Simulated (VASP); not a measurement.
Set up this calculation in VASP 6.6.1, as the native input.

```
Task                   : single point
Functional             : PBE
Potentials or basis    : VASP PAW PBE potentials, release 64 (B, Be, N)
Cutoff                 : 520 eV
k mesh                 : 1 × 1 × 1, shifted
Occupations            : gaussian, width 0.01 eV
Spin                   : no spin polarisation
Dipole correction      : no
Further INCAR settings : LREAL = Auto; ALGO = Normal; EDIFF = 1e-06; NBANDS = 82; ISYM = -1
```

The structure of BeB15N15 (a cell with a defect) lies in POSCAR:

```
BeB15N15
1.0
   -3.6241103800      3.6241103800     -3.6241103800
    3.6241103800      3.6241103800      3.6241103800
    3.6241103800     -3.6241103800     -3.6241103800
B Be N
15 1 15
Direct
   -0.0019083987     -0.0030621174     -0.0124004695
    0.0032538634      0.2486770424      0.7498202438
    0.0032475835      0.4996852143      0.4988008685
   -0.0018947747      0.7374158856      0.2470735525
    0.2498451508      0.0020942500      0.7498345882
    0.2498368072      0.4996837681      0.2522153472
    0.2485060714      0.7489845438     -0.0008922010
    0.5008681592      0.0020907627      0.4988081226
    0.5008564627      0.2486742440      0.2522163318
    0.4975378127      0.4963822092     -0.0015062124
    0.4975378334      0.7483527213      0.7465028832
    0.7386387501     -0.0030547748      0.2470578619
    0.7501461228      0.2473358422     -0.0008880837
    0.7495224927      0.4963761236      0.7465009450
    0.7501437877      0.7489831752      0.4974714554
    0.2465866384      0.2454253916      0.4955515040
   -0.0012326158      0.2472867307      0.0020341022
    0.0026608619      0.5000828201      0.7502063908
   -0.0012267651      0.7519152928      0.4974189768
    0.2484473608     -0.0023928416      0.0020466607
    0.2482775362      0.2471113044      0.7593370728
    0.2482731948      0.5091987541      0.4972393777
    0.2484518788      0.7519136201      0.2477349224
    0.5012433779      0.0014972025      0.7502083756
    0.5103667530      0.2471059843      0.4972378646
    0.5012423787      0.5000825676      0.2516289654
    0.5020293532      0.7495756287     -0.0002993429
    0.7530822832     -0.0023916728      0.4974144111
    0.7530665066      0.2472907963      0.2477325697
    0.7507382618      0.5008684911     -0.0002955903
    0.7507325222      0.7495690765      0.7509922004
```

The input as run:

INCAR

```
ALGO = Normal
EDIFF = 1E-6
ENCUT = 520
GGA = PE
GGA_COMPAT = False
ISIF = 2
ISMEAR = 0
ISYM = -1
LASPH = True
LCHARG = False
LREAL = Auto
LWAVE = False
NBANDS = 82
NELM = 120
PREC = Accurate
SIGMA = 0.01
```

KPOINTS

```
explicit points
1
Reciprocal
  0.25000000   0.25000000   0.25000000 1
```

Potentials or basis: VASP PAW PBE potentials, release 64 (B, Be, N).

Command:

```bash
$ cat potpaw_PBE.64/B/POTCAR potpaw_PBE.64/Be/POTCAR potpaw_PBE.64/N/POTCAR > POTCAR
$ mpirun -np 1 vasp_std > vasp.out
```

Results of the run:

```yaml
Pressure: 1.4 GPa
Largest_force: 0.028 eV/Å
Band_gap_on_the_k_mesh: 4.85 eV
```

Wall time 110 s on 1 thread of Intel Xeon 8259CL, on a shared host, peak memory 0.33 GiB.
